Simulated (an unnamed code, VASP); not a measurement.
## Two plane-wave programs on HfGa2As2

```
Hf Ga As
1.0
     3.77938    0.00000    0.00000
    -1.88969    3.27304    0.00000
     0.00000    0.00000    8.85086
Hf Ga As
1 2 2
Direct
  0.00000 0.00000 0.00000
  0.66667 0.33333 0.36925
  0.33333 0.66667 0.63075
  0.66667 0.33333 0.81297
  0.33333 0.66667 0.18703
```

Change from the starting cell: species swapped into the EuZn2As2 type (P-3m1, No. 164).

Alike in both runs: functional PBE; k mesh 6 × 6 × 4; occupations gaussian, width 0.1 eV; no spin polarisation.

The unnamed code relaxed the structure, and its values are those at the end. VASP's run is a single point on that final structure, the one shown.

```csv
,VASP,unnamed code
version,VASP 6.6.1,unnamed code
potentials or method,"VASP PAW PBE potentials, release 64 (Hf_pv, Ga_d, As)","scalar-relativistic, plane waves, PAW"
plane-wave cutoff (eV),520,420
valence electrons in the cell,46,82
```

VASP gave:

| Item | Value |
| --- | --- |
| gap on the k mesh at the Fermi level (eV) | none |
| pressure (GPa) | 0.2 |
| rms of the force components (eV/Å) | 0.013 |

Question: Estimate the unnamed code's values.

Answer: gap on the k mesh at the Fermi level (eV): none; pressure (GPa): 0.2; rms of the force components (eV/Å): 0.010.

A gap of «none» marks a metal or a gap that the smearing closes. With one functional, cell and mesh, what is left measures potentials, basis and numerics. VASP's potentials hold 46 valence electrons a cell and the unnamed code's 82, so a difference there can come from the potentials and not from the codes.

Neither program's run includes spin-orbit coupling.

Time and hardware:

|  | unnamed code | VASP |
| --- | --- | --- |
| wall time | 53 s | not given |
| run on | 1 thread | 1 core |
| processor | Intel Xeon 6975P-C (Granite Rapids) | virtual AMD Turin |
| launch command | `dft run input.yaml --threads 1 --pin off --max-ram 2560MiB --backend cpu --events-out ev --progress --plain --runs-dir out` | `mpirun -np 1 vasp_std > vasp.out` |

Each time is that of a single run on a shared host, so it is rough. The unnamed code's time covers its whole relaxation, of 13 steps. The unnamed code was a development build.
